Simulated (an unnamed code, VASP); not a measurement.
## Two plane-wave programs on MoS2

File INCAR:

```
SYSTEM = MoS2
ALGO = Normal
DIPOL = 0.5 0.5 0.500
EDIFF = 1E-6
EDIFFG = -0.004
ENCUT = 520
GGA = PE
IBRION = 2
IDIPOL = 3
ISIF = 2
ISMEAR = 0
IVDW = 12
KPAR = 4
LASPH = .TRUE.
LCHARG = .FALSE.
LDIPOL = .TRUE.
LREAL = .FALSE.
LWAVE = .FALSE.
NELM = 80
NSW = 100
PREC = Accurate
SIGMA = 0.02
```

The input KPOINTS:

```
k-points
0
G
  12 12 1
  0 0 0
```

File POSCAR:

```
MoS2
1.0
    3.1600000000      0.0000000000      0.0000000000
   -1.5800000000      2.7366402760      0.0000000000
    0.0000000000      0.0000000000     33.4240000000
S Mo
6 3
Direct
    0.6666666667      0.3333333333      0.2692675921
    0.6666666667      0.3333333333      0.3629128770
    0.3333333333      0.6666666667      0.4531773576
    0.3333333333      0.6666666667      0.5468226424
    0.6666666667      0.3333333333      0.6370871230
    0.6666666667      0.3333333333      0.7307324079
    0.3333333333      0.6666666667      0.3160902346
    0.6666666667      0.3333333333      0.5000000000
    0.3333333333      0.6666666667      0.6839097654
```

Input for the unnamed code:

```yaml
crystal:
  lattice:
    - [3.16, 0.0, 0.0]
    - [-1.58, 2.736640276, 0.0]
    - [0.0, 0.0, 33.424]
  atoms:
    - { symbol: S, position: [0.6666666667, 0.3333333333, 0.2692675921] }
    - { symbol: Mo, position: [0.3333333333, 0.6666666667, 0.3160902346] }
    - { symbol: S, position: [0.6666666667, 0.3333333333, 0.362912877] }
    - { symbol: S, position: [0.3333333333, 0.6666666667, 0.4531773576] }
    - { symbol: Mo, position: [0.6666666667, 0.3333333333, 0.5] }
    - { symbol: S, position: [0.3333333333, 0.6666666667, 0.5468226424] }
    - { symbol: S, position: [0.6666666667, 0.3333333333, 0.637087123] }
    - { symbol: Mo, position: [0.3333333333, 0.6666666667, 0.6839097654] }
    - { symbol: S, position: [0.6666666667, 0.3333333333, 0.7307324079] }
  periodic: [true, true, false]
scf:
  occupations: { method: gaussian, width: 0.02 }
  n_extra_bands: 6
output:
  forces: true
  stress: false
  write_density: true
  write_potential: true
  elf: true
  volumetric_format: npy
kpoints:
  mp_grid: { grid: [12, 12, 1] }
hamiltonian:
  xc: pbe
  dispersion: d3bj
relax:
  f_tol: 0.004
  max_steps: 100
```

Alike in both runs: task relaxation of the atoms; functional PBE; dispersion D3(BJ); k mesh 12 × 12 × 1; occupations gaussian, width 0.02 eV; no spin polarisation.

|  | VASP | unnamed code |
| --- | --- | --- |
| version | VASP 6.6.1 | unnamed code |
| potentials or method | VASP PAW PBE potentials, release 64 (S, Mo_sv) | scalar-relativistic, plane waves, PAW |
| plane-wave cutoff (eV) | 520 | 420 |
| valence electrons in the cell | 78 | 78 |

|  | VASP | unnamed code | unnamed code less VASP |
| --- | --- | --- | --- |
| gap on the k mesh at the Fermi level, each at its own relaxed structure (eV) | 1.01 | 1.00 | -0.017 |

The unnamed code's warnings: slab cell height set, xc potential rough in thin density.

Cost of the runs:

|  | unnamed code | VASP |
| --- | --- | --- |
| wall time | 41 s | not given |
| run on | 4 threads | 4 cores (one MPI rank each) |
| processor | Intel Xeon Platinum 8488C (Sapphire Rapids) | AMD EPYC 7R43 (Zen 3) |
| launch command | `dft run input.yaml --threads 4 --pin off --max-ram 14336MiB --backend cpu --events-out ev --progress --plain --runs-dir out` | `mpirun -np 4 vasp_std > vasp.out` |

Each time is that of a single run on a shared host, so it is rough. The unnamed code's time covers its whole relaxation, of 5 steps. The unnamed code was a development build.
